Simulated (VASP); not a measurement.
# Si2Ni in VASP: a series of runs

Runs on Si2Ni. Level: PBE. Tasks: single point.

Everything below comes from runs of VASP 6.6.1. Logs are shortened: lines on timing, memory, paths and dates and some standing lists are left out, and cuts for length are marked.

**1. The cell of the first run**

The cell holds a slab with vacuum, 21 atoms: a = 3.851 Å, b = 3.851 Å, c = 34.439 Å, α = 90.00°, β = 90.00°, γ = 120.00°.

**2. Single point, PBE**

Contents of INCAR:

```
SYSTEM = Si2Ni
PREC = Accurate
ENCUT = 520
EDIFF = 1E-6
ISMEAR = 1
SIGMA = 0.1
LREAL = .False.
LASPH = .True.
NELM = 120
ALGO = Normal
ISIF = 2
LWAVE = .False.
LCHARG = .False.
LDIPOL = .True.
IDIPOL = 3
DIPOL = 0.5 0.5 0.500
GGA = PE
NBANDS = 79
GGA_COMPAT = .False.
NELMDL = -8
```

Contents of KPOINTS:

```
Automatic mesh
0
Gamma
  8 8 1
  0 0 0
```

Contents of POSCAR:

```
Si2Ni
1.0
    3.8512301292      0.0000000000      0.0000000000
   -1.9256150646      3.3352631277      0.0000000000
    0.0000000000      0.0000000000     34.4393891367
Si Ni
14 7
Direct
    0.0000000000      1.0000000000      0.2078264436
    0.3333333333      0.6666666667      0.2490878125
    0.6666666667      0.3333333333      0.2954979232
    1.0000000000      1.0000000000      0.3407343633
    0.3333333333      0.6666666667      0.3864347698
    0.6666666667      0.3333333333      0.4314758627
    0.0000000000      0.0000000000      0.4774796046
    0.3333333333      0.6666666667      0.5225219884
    0.6666666667      0.3333333333      0.5685254027
    1.0000000000      0.0000000000      0.6135668237
    0.3333333333      0.6666666667      0.6592667216
    0.6666666667      0.3333333333      0.7045034433
    0.0000000000      0.0000000000      0.7509131395
    0.3333333333      0.6666666667      0.7921743860
    0.6666666667      0.3333333333      0.2280693723
    0.3333333333      0.6666666667      0.3179045102
    0.0000000000      0.0000000000      0.4091607750
    0.6666666667      0.3333333333      0.5000009834
    0.3333333333      0.6666666667      0.5908409824
    0.0000000000      0.0000000000      0.6820964033
    0.6666666667      0.3333333333      0.7719314918
```

Potentials or basis: VASP PAW PBE potentials, release 64 (Si, Ni).

Launch:

```
$ cat potpaw_PBE.64/Si/POTCAR potpaw_PBE.64/Ni/POTCAR > POTCAR
$ mpirun -np 1 vasp_std > vasp.out
```

OUTCAR:

```text
SYSTEM = Si2Ni
   PREC = Accurate
   ENCUT = 520
   EDIFF = 1E-6
   ISMEAR = 1
   LREAL = .False.
   LASPH = .True.
   NELM = 120
   ISIF = 2
   GGA = PE
   NELMDL = -8

 ion  position               nearest neighbor table
   1  0.000  0.000  0.208-  15 2.33  15 2.33  15 2.33   2 2.64   2 2.64   2 2.64
   2  0.333  0.667  0.249-  15 2.34  15 2.34  15 2.34  16 2.37   1 2.64   1 2.64   1 2.64   3 2.74
                             3 2.74   3 2.74
   3  0.667  0.333  0.295-  15 2.32  16 2.35  16 2.35  16 2.35   4 2.71   4 2.71   4 2.71   2 2.74
                             2 2.74   2 2.74
   4  0.000  0.000  0.341-  17 2.36  16 2.36  16 2.36  16 2.36   3 2.71   3 2.71   3 2.71   5 2.72
                             5 2.72   5 2.72
   5  0.333  0.667  0.386-  17 2.36  17 2.36  17 2.36  16 2.36   6 2.71   6 2.71   6 2.71   4 2.72
                             4 2.72   4 2.72
   6  0.667  0.333  0.431-  17 2.35  17 2.35  17 2.35  18 2.36   5 2.71   5 2.71   5 2.71   7 2.73
                             7 2.73   7 2.73
   7  0.000  0.000  0.477-  17 2.35  18 2.35  18 2.35  18 2.35   8 2.71   8 2.71   8 2.71   6 2.73
                             6 2.73   6 2.73
   8  0.333  0.667  0.523-  19 2.35  18 2.35  18 2.35  18 2.35   7 2.71   7 2.71   7 2.71   9 2.73
                             9 2.73   9 2.73
   9  0.667  0.333  0.569-  19 2.35  19 2.35  19 2.35  18 2.36  10 2.71  10 2.71  10 2.71   8 2.73
                             8 2.73   8 2.73
  10  0.000  0.000  0.614-  19 2.36  19 2.36  19 2.36  20 2.36   9 2.71   9 2.71   9 2.71  11 2.72
                            11 2.72  11 2.72
  11  0.333  0.667  0.659-  19 2.36  20 2.36  20 2.36  20 2.36  12 2.71  12 2.71  12 2.71  10 2.72
                            10 2.72  10 2.72
  12  0.667  0.333  0.705-  21 2.32  20 2.35  20 2.35  20 2.35  11 2.71  11 2.71  11 2.71  13 2.74
                            13 2.74  13 2.74
  13  0.000  0.000  0.751-  21 2.34  21 2.34  21 2.34  20 2.37  14 2.64  14 2.64  14 2.64  12 2.74
                            12 2.74  12 2.74
  14  0.333  0.667  0.792-  21 2.33  21 2.33  21 2.33  13 2.64  13 2.64  13 2.64
  15  0.667  0.333  0.228-   3 2.32   1 2.33   1 2.33   1 2.33   2 2.34   2 2.34   2 2.34
  16  0.333  0.667  0.318-   3 2.35   3 2.35   3 2.35   4 2.36   4 2.36   4 2.36   5 2.36   2 2.37

  17  0.000  0.000  0.409-   6 2.35   6 2.35   6 2.35   7 2.35   4 2.36   5 2.36   5 2.36   5 2.36

  18  0.667  0.333  0.500-   8 2.35   8 2.35   8 2.35   7 2.35   7 2.35   7 2.35   9 2.36   6 2.36

  19  0.333  0.667  0.591-   9 2.35   9 2.35   9 2.35   8 2.35  11 2.36  10 2.36  10 2.36  10 2.36

  20  0.000  0.000  0.682-  12 2.35  12 2.35  12 2.35  11 2.36  11 2.36  11 2.36  10 2.36  13 2.37

  21  0.667  0.333  0.772-  12 2.32  14 2.33  14 2.33  14 2.33  13 2.34  13 2.34  13 2.34

  LATTYP: Found a hexagonal cell.
 ALAT       =     3.8512301292
 C/A-ratio  =     8.9424386446

  Lattice vectors:

 A1 = (   3.8512301292,   0.0000000000,   0.0000000000)
 A2 = (  -1.9256150646,   3.3352631277,   0.0000000000)
 A3 = (   0.0000000000,   0.0000000000,  34.4393891367)

Analysis of symmetry for initial positions (statically):
=====================================================================
 Subroutine PRICEL returns:
 Original cell was already a primitive cell.

 Routine SETGRP: Setting up the symmetry group for a
 hexagonal supercell.

 Subroutine GETGRP returns: Found 12 space group operations
 (whereof  6 operations were pure point group operations)
 out of a pool of 24 trial point group operations.

The static configuration has the point symmetry C_3v.
 The point group associated with its full space group is D_3d.

Analysis of symmetry for dynamics (positions and initial velocities):
=====================================================================
 Subroutine PRICEL returns:
 Original cell was already a primitive cell.

 Routine SETGRP: Setting up the symmetry group for a
 hexagonal supercell.

 Subroutine GETGRP returns: Found 12 space group operations
 (whereof  6 operations were pure point group operations)
 out of a pool of 24 trial point group operations.

The dynamic configuration has the point symmetry C_3v.
 The point group associated with its full space group is D_3d.

 Subroutine INISYM returns: Found 12 space group operations
 (whereof  6 operations are pure point group operations),
 and found     1 'primitive' translations

----------------------------------------------------------------------------------------

                                     Primitive cell

  volume of cell :     442.3693

  direct lattice vectors                    reciprocal lattice vectors
     3.851230129  0.000000000  0.000000000     0.259657296  0.149913209  0.000000000
    -1.925615065  3.335263128  0.000000000     0.000000000  0.299826419  0.000000000
     0.000000000  0.000000000 34.439389137     0.000000000  0.000000000  0.029036520

  length of vectors
     3.851230129  3.851230129 34.439389137     0.299826419  0.299826419  0.029036520

  position of ions in fractional coordinates (direct lattice)
     0.000000000  0.000000000  0.207826444
     0.333333333  0.666666667  0.249087813
     0.666666667  0.333333333  0.295497923
     0.000000000  0.000000000  0.340734363
     0.333333333  0.666666667  0.386434770
     0.666666667  0.333333333  0.431475863
[... 13 lines left out ...]
     0.000000000  0.000000000  0.682096403
     0.666666667  0.333333333  0.771931492

  ion indices of the primitive-cell ions
   primitive index   ion index
                 1           1
                 2           2
                 3           3
                 4           4
                 5           5
                 6           6
[... 13 lines left out ...]
                20          20
                21          21

----------------------------------------------------------------------------------------

 KPOINTS: Automatic mesh

Automatic generation of k-mesh.
 Grid dimensions read from file:
 generate k-points for:    8    8    1

 Generating k-lattice:

  Cartesian coordinates                     Fractional coordinates (reciprocal lattice)
     0.032457162  0.018739151  0.000000000     0.125000000  0.000000000  0.000000000
     0.000000000  0.037478302  0.000000000     0.000000000  0.125000000  0.000000000
     0.000000000  0.000000000  0.029036520     0.000000000  0.000000000  1.000000000

  Length of vectors
     0.037478302  0.037478302  0.029036520

  Shift w.r.t. Gamma in fractional coordinates (k-lattice)
     0.000000000  0.000000000  0.000000000

 Subroutine IBZKPT returns following result:
 ===========================================

 Found     10 irreducible k-points:

 Following reciprocal coordinates:
            Coordinates               Weight
  0.000000  0.000000  0.000000      1.000000
  0.125000  0.000000  0.000000      6.000000
  0.250000  0.000000  0.000000      6.000000
  0.375000  0.000000  0.000000      6.000000
  0.500000  0.000000  0.000000      3.000000
  0.125000  0.125000  0.000000      6.000000
  0.250000  0.125000  0.000000     12.000000
  0.375000  0.125000  0.000000     12.000000
  0.250000  0.250000  0.000000      6.000000
  0.375000  0.250000  0.000000      6.000000
   k-points           NKPTS =     10   k-points in BZ     NKDIM =     10   number of bands    NBANDS=     79
   number of dos      NEDOS =    301   number of ions     NIONS =     21
   total plane-waves  NPLWV = 230400
   dimension x,y,z NGX =    30 NGY =   30 NGZ =  256
   dimension x,y,z NGXF=    60 NGYF=   60 NGZF=  512
   ions per type =              14   7
   NGX,Y,Z   is equivalent  to a cutoff of  12.95, 12.95, 12.36 a.u.
   NGXF,Y,Z  is equivalent  to a cutoff of  25.90, 25.90, 24.72 a.u.
 SYSTEM =  Si2Ni
   PREC   = accura    normal or accurate (medium, high low for compatibility)
   ISTART =      0    job   : 0-new  1-cont  2-samecut
   ICHARG =      2    charge: 1-file 2-atom 10-const
   ISPIN  =      1    spin polarized calculation?
   LNONCOLLINEAR =      F non collinear calculations
   LSORBIT =      F    spin-orbit coupling
   LASPH  =      T    aspherical Exc in radial PAW
   ENCUT  =  520.0 eV  38.22 Ry    6.18 a.u.   7.16  7.16 64.03*2*pi/ulx,y,z
   NELM   =    120;   NELMIN=  2; NELMDL= -8     # of ELM steps
   EDIFF  = 0.1E-05   stopping-criterion for ELM
   LREAL  =      F    real-space projection
   EDIFFG = 0.1E-04   stopping-criterion for IOM
   NSW    =      0    number of steps for IOM
   IBRION =     -1    ionic relax: 0-MD 1-quasi-New 2-CG
   NFREE  =      0    steps in history (QN), initial steepest desc. (CG)
   ISIF   =      2    stress and relaxation
   ISYM   =      2    0-nonsym 1-usesym 2-fastsym
   POTIM  = 0.5000    time-step for ionic-motion
   TEBEG  =    0.0;   TEEND  =   0.0 temperature during run
   PSTRESS=    0.0 pullay stress
   NELECT =     126.0000    total number of electrons
   NUPDOWN=      -1.0000    fix difference up-down
   EMIN   =  10.00;   EMAX   =-10.00  energy-range for DOS
   EFERMI =   0.00;   METHOD = LEGACY
   ISMEAR =     1;   SIGMA  =   0.10  broadening in eV -4-tet -1-fermi 0-gaus
   EFERMI_NEDOS =   21; number of points for ismear=-14 and -15
   IALGO  =     38    algorithm
   IMIX   =      4    mixing-type and parameters
     AMIX     =   0.40;   BMIX     =  1.00
     AMIX_MAG =   1.60;   BMIX_MAG =  1.00
  volume/ion in A,a.u.               =      21.07       142.16
  Fermi-wavevector in a.u.,A,eV,Ry     =   1.077135  2.035489 15.785739  1.160219
  Thomas-Fermi vector in A             =   2.213038
   LORBIT       =      0    0 simple, 1 ext, 2 COOP (PROOUT), +10 PAW based schemes
   GGA     = PE    functional components
   LHFCALC =     F    Hartree Fock is set to
   AEXX    =    0.0000 exact exchange contribution
   IVDW    =     0    specifies the selected vdW correction
   LEPSILON=     F    determine dielectric tensor
   LRPA    =     F    only Hartree local field effects (RPA)
 non-spin polarized calculation
 Methfessel and Paxton  Order N= 1 SIGMA  =   0.10
  energy-cutoff  :      520.00
  volume of cell :      442.37
 maximum number of plane-waves:     11979
 NGX is ok and might be reduce to    30
   NGX = 15   NGY = 15   NGZ =129

 number of electron     125.9999971 magnetization

 dipolmoment           0.000000      0.000000     -0.000509 electrons x Angstroem

 Free energy of the ion-electron system (eV)
  ---------------------------------------------------
  ext. energy  EPLUGINS =         0.00000000
  ---------------------------------------------------
  free energy    TOTEN  =      -119.96623744 eV

  energy without entropy =     -119.97010827  energy(sigma->0) =     -119.96752771

 E-fermi :   4.8419     XC(G=0):  -7.8355

 val. band max:        4.8224178795   @ k =   0.3750   0.1250   0.0000
 cond. band min:       4.8845388824   @ k =   0.2500   0.2500   0.0000
 fundamental gap:      0.0621210029
 Fermi energy:         4.8418549049

 k-point     1 :       0.0000    0.0000    0.0000
  band No.  band energies     occupation
      1      -8.7843      2.00000
      2      -8.5775      2.00000
      3      -8.2389      2.00000
      4      -7.7759      2.00000
      5      -7.1913      2.00000
      6      -6.4896      2.00000
[... 67 lines left out ...]
     74       6.8008     -0.00000
     75       6.8008     -0.00000
[... 700 lines left out ...]
     74       7.8586      0.00000
     75       7.8761      0.00000
 [bands above 75 left out]

------------------------ aborting loop because EDIFF is reached ----------------------------------------

 vacuum level on the upper side and lower side of the slab       (xc-potential included)        -0.144        -0.137

  FORCE on cell =-STRESS in cart. coord.  units (eV):
  Direction    XX          YY          ZZ          XY          YZ          ZX
  --------------------------------------------------------------------------------------
  -------------------------------------------------------------------------------------
  Total       -1.2115899     -1.2115899      0.0226809      0.0000000      0.0000000      0.0000000
  in kB       -4.3881473     -4.3881473      0.0821461      0.0000000      0.0000000      0.0000000
  external PRESSURE =      -2.8980495 kB  Pullay stress =       0.0000000 kB

 VOLUME and BASIS-vectors are now :
 -----------------------------------------------------------------------------
  energy-cutoff  :      520.00
  volume of cell :      442.37
      direct lattice vectors                 reciprocal lattice vectors
     3.851230129  0.000000000  0.000000000     0.259657296  0.149913209  0.000000000
    -1.925615065  3.335263128  0.000000000     0.000000000  0.299826419  0.000000000
     0.000000000  0.000000000 34.439389137     0.000000000  0.000000000  0.029036520

 POSITION                                       TOTAL-FORCE (eV/Angst)
 -----------------------------------------------------------------------------------
      0.00000      0.00000      7.15742        -0.000000     -0.000000     -0.024957
     -0.00000      2.22351      8.57843        -0.000000     -0.000000     -0.049122
      1.92562      1.11175     10.17677         0.000000      0.000000      0.021709
      0.00000      0.00000     11.73468         0.000000      0.000000     -0.024631
     -0.00000      2.22351     13.30858        -0.000000      0.000000      0.006577
      1.92562      1.11175     14.85977        -0.000000     -0.000000     -0.028653
[... 13 lines left out ...]
      0.00000      0.00000     23.49098        -0.000000      0.000000     -0.024007
      1.92562      1.11175     26.58485        -0.000000     -0.000000     -0.043362
 -----------------------------------------------------------------------------------
    total drift:                               -0.000000      0.000000     -0.044903

  FREE ENERGIE OF THE ION-ELECTRON SYSTEM (eV)
  ---------------------------------------------------
  free  energy   TOTEN  =      -119.9662374364 eV

  energy  without entropy=     -119.9701082691  energy(sigma->0) =     -119.96752771

 vacuum level on the upper side and lower side of the slab         9.173         9.180
```

Run time: 25 min. Hardware: 1 thread of Oxide Virtual Turin-like, shared host; peak memory 0.59 GiB.

What came out:

| Quantity | Value |
| --- | --- |
| Free energy | -119.9662 eV |
| Largest force | 0.049 eV/Å |
| Band gap on the k mesh | zero (bands 63 and 64 overlap by 1.52 eV) |

Forces in eV/Å, atoms in the order of the input:
```
Si   0.000  0.000 -0.025
Si   0.000  0.000 -0.049
Si   0.000  0.000  0.022
Si   0.000  0.000 -0.025
Si   0.000  0.000  0.007
Si   0.000  0.000 -0.029
Si   0.000  0.000  0.013
Si   0.000  0.000 -0.013
Si   0.000  0.000  0.029
Si   0.000  0.000 -0.007
Si   0.000  0.000  0.025
Si   0.000  0.000 -0.022
Si   0.000  0.000  0.049
Si   0.000  0.000  0.025
Ni   0.000  0.000  0.043
Ni   0.000  0.000  0.024
Ni   0.000  0.000  0.030
Ni   0.000  0.000  0.000
Ni   0.000  0.000 -0.030
Ni   0.000  0.000 -0.024
Ni   0.000  0.000 -0.043
```

Levels at points of the mesh, in eV from the Fermi level:
```tsv
k point	band 61	band 62	band 63	band 64	band 65	band 66
(0.00, 0.00, 0.00)	0.72	0.83	1.18	1.18	1.18	1.47
(0.50, 0.00, 0.00)	-1.60	-1.55	-1.46	-0.35	-0.11	0.16
```

**3. Single point, PBE**

Contents of INCAR:

```
SYSTEM = Si2Ni
ALGO = Normal ; DIPOL = 0.5 0.5 0.500
EDIFF = 1E-6 ; ENCUT = 520
GGA = PE ; GGA_COMPAT = .False.
IDIPOL = 3 ; ISIF = 2
ISMEAR = 1 ; LASPH = .True.
LCHARG = .False. ; LDIPOL = .True.
LREAL = .False. ; LWAVE = .False.
NBANDS = 79 ; NELM = 120
NELMDL = -8 ; PREC = Accurate
SIGMA = 0.1
```

Contents of KPOINTS:

```
k-points
0
Gamma
  12 12 1
  0 0 0
```

Contents of POSCAR:

```
Si2Ni
1.0
    3.8512301292      0.0000000000      0.0000000000
   -1.9256150646      3.3352631277      0.0000000000
    0.0000000000      0.0000000000     34.4393891367
Si Ni
14 7
Direct
    0.0000000000      1.0000000000      0.2081018242
    0.3333333333      0.6666666667      0.2489456550
    0.6666666667      0.3333333333      0.2955686582
    1.0000000000      1.0000000000      0.3408479906
    0.3333333333      0.6666666667      0.3864602806
    0.6666666667      0.3333333333      0.4315743329
    0.0000000000      0.0000000000      0.4775533673
    0.3333333333      0.6666666667      0.5224478825
    0.6666666667      0.3333333333      0.5684269380
    1.0000000000      0.0000000000      0.6135409692
    0.3333333333      0.6666666667      0.6591532921
    0.6666666667      0.3333333333      0.7044325890
    0.0000000000      0.0000000000      0.7510555867
    0.3333333333      0.6666666667      0.7918994058
    0.6666666667      0.3333333333      0.2284823104
    0.3333333333      0.6666666667      0.3181478333
    0.0000000000      0.0000000000      0.4091432256
    0.6666666667      0.3333333333      0.5000006441
    0.3333333333      0.6666666667      0.5908580463
    0.0000000000      0.0000000000      0.6818534579
    0.6666666667      0.3333333333      0.7715189135
```

Potentials or basis: VASP PAW PBE potentials, release 64 (Si, Ni).

Launch:

```
$ cat potpaw_PBE.64/Si/POTCAR potpaw_PBE.64/Ni/POTCAR > POTCAR
$ mpirun -np 1 vasp_std > vasp.out
```

Run time: 47 min. Hardware: 1 thread of Oxide Virtual Turin-like, shared host; peak memory 0.75 GiB.

Results (log left out):

```yaml
Free_energy: -119.9504 eV
Largest_force: 0.012 eV/Å
Band_gap_on_the_k_mesh: zero (bands 63 and 64 overlap by 1.58 eV)
```

Forces on the atoms (eV/Å):
```
Si   0.000  0.000  0.004
Si   0.000  0.000 -0.004
Si   0.000  0.000  0.009
Si   0.000  0.000  0.000
Si   0.000  0.000 -0.002
Si   0.000  0.000  0.007
Si   0.000  0.000 -0.005
Si   0.000  0.000  0.005
Si   0.000  0.000 -0.007
Si   0.000  0.000  0.002
Si   0.000  0.000  0.000
Si   0.000  0.000 -0.009
Si   0.000  0.000  0.004
Si   0.000  0.000 -0.004
Ni   0.000  0.000 -0.005
Ni   0.000  0.000 -0.012
Ni   0.000  0.000  0.006
Ni   0.000  0.000  0.000
Ni   0.000  0.000 -0.006
Ni   0.000  0.000  0.012
Ni   0.000  0.000  0.005
```

Levels at points of the mesh, in eV from the Fermi level:
| k point | band 61 | band 62 | band 63 | band 64 | band 65 | band 66 |
| --- | --- | --- | --- | --- | --- | --- |
| (0.00, 0.00, 0.00) | 0.80 | 0.91 | 1.24 | 1.24 | 1.26 | 1.54 |
| (0.50, 0.00, 0.00) | -1.51 | -1.48 | -1.37 | -0.28 | -0.04 | 0.24 |

Spin polarisation is off, so any magnetic state and its effect on volume and gap are missing.

The gap in the log of VASP goes by the Fermi energy; the results here count the filled bands.